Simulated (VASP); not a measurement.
Write the native input for VASP 6.6.1 that does the following.

```yaml
Task: relaxation of volume and atoms at fixed shape
Functional: LDA
Potentials_or_basis: VASP PAW LDA potentials, release 64 (Zn, Se)
Cutoff: 500 eV
k_mesh: 6 × 6 × 6
Occupations: gaussian, width 0.01 eV
Spin: no spin polarisation
Hubbard_terms: Zn d U = 4.5 eV
Dipole_correction: no
Further_INCAR_settings: ALGO = Normal; EDIFF = 1e-07; IBRION = 2; EDIFFG = -0.01; NSW = 60; ISIF = 8
```

The structure of ZnSe lies in POSCAR:

```
ZnSe
1.0
    0.0000000000      2.8338000000      2.8338000000
    2.8338000000      0.0000000000      2.8338000000
    2.8338000000      2.8338000000      0.0000000000
Zn Se
1 1
Direct
    0.0000000000      0.0000000000      0.0000000000
    0.2500000000      0.2500000000      0.2500000000
```

The input as run:

INCAR

```
SYSTEM = ZnSe
PREC = Accurate
ENCUT = 500
EDIFF = 1E-7
ISMEAR = 0
SIGMA = 0.01
LREAL = .False.
LASPH = .True.
NELM = 200
ALGO = Normal
ISIF = 8
LWAVE = .False.
LCHARG = .False.
LDAU = .True.
LDAUTYPE = 2
LDAUL = 2 -1
LDAUU = 4.5 0
LDAUJ = 0 0
LDAUPRINT = 1
GGA = CA
IBRION = 2
NSW = 60
EDIFFG = -0.01
GGA_COMPAT = .False.
NELMIN = 4
```

KPOINTS

```
Automatic mesh
0
Gamma
  6 6 6
  0 0 0
```

Potentials or basis: VASP PAW LDA potentials, release 64 (Zn, Se).

Run with:

```console
$ cat potpaw_LDA.64/Zn/POTCAR potpaw_LDA.64/Se/POTCAR > POTCAR
$ mpirun -np 1 vasp_std > vasp.out
```

It gave:

```
Relaxed volume                        : 21.28 Å³/atom
Relaxed cell                          : a = 3.919 Å, b = 3.919 Å, c = 3.919 Å, α = 60.00°, β = 60.00°, γ = 60.00°
Space group after relaxing (to 0.1 Å) : F-43m (No. 216)
Energy gained by relaxing             : 20.2 meV/atom
Ionic steps                           : 3
Pressure after relaxing               : 0.0 GPa
Band gap on the k mesh                : 1.61 eV
```

Run time: 16 s on 1 thread of AMD EPYC 7R43 64-Core Processor (Zen 3) (shared host), peak memory 0.12 GiB.
